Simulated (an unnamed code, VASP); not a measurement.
## AlGa2Sb3: VASP beside the unnamed code

```xyz
6
Lattice="6.1297 0.0000 0.0000 -3.0648 5.3085 0.0000 0.0000 0.0000 4.3447" Properties=species:S:1:pos:R:3 pbc="T T T"
Al    0.0000    0.0000    0.0000
Ga    0.0000    3.5390    0.0000
Ga    3.0648    1.7695    0.0000
Sb    3.0648    0.0000    2.1723
Sb   -1.5324    2.6542    2.1723
Sb    1.5324    2.6542    2.1723
```

Change from the starting cell: species swapped into the NdAl2Pt3 type (P6/mmm, No. 191).

Alike in both runs: task relaxation of cell and atoms; functional PBE; k mesh 3 × 3 × 4; occupations gaussian, width 0.1 eV; no spin polarisation.

|  | VASP | unnamed code |
| --- | --- | --- |
| version | VASP 6.6.1 | unnamed code |
| potentials or method | VASP PAW PBE potentials, release 64 (Al, Ga_d, Sb), cutoff 600 eV | scalar-relativistic, plane waves, PAW |
| valence electrons in the cell | 44 | 74 |

VASP gave:

| Property | Result |
| --- | --- |
| gap on the k mesh at the Fermi level, each at its own relaxed structure (eV) | none |
| relaxed volume (Å³/atom) | 28.15 |
| relaxed length of the cell vector where the two differ most in proportion (Å) | 5.990 |

Problem. Which values does the unnamed code return?

Solution. gap on the k mesh at the Fermi level, each at its own relaxed structure (eV): none; relaxed volume (Å³/atom): 28.20; relaxed length of the cell vector where the two differ most in proportion (Å): 5.995.

A gap of «none» marks a metal or a gap that the smearing closes. VASP's potentials hold 44 valence electrons a cell and the unnamed code's 74, so a difference there can come from the potentials and not from the codes.

The k mesh is coarse, so the values compare programs but aren't converged. Neither program's run includes spin-orbit coupling. Noted on VASP's run: the volume moved by over 15 %.

Time and hardware:

|  | VASP | unnamed code |
| --- | --- | --- |
| wall time | not given | 92 s |
| run on | 1 core | 1 thread |
| processor | Intel Xeon Platinum 8375C (Ice Lake) | Intel Xeon at 2.7 GHz |
| launch command | `mpirun -np 1 vasp_std > vasp.out` | `dft run input.yaml --threads 1 --pin off --max-ram 2560MiB --backend cpu --events-out ev --progress --plain --runs-dir out` |

Each run was timed once on a host shared with other jobs, which can slow it. The unnamed code's time covers its whole relaxation, of 14 steps. The unnamed code was a development build. These times show the scale of the cost.
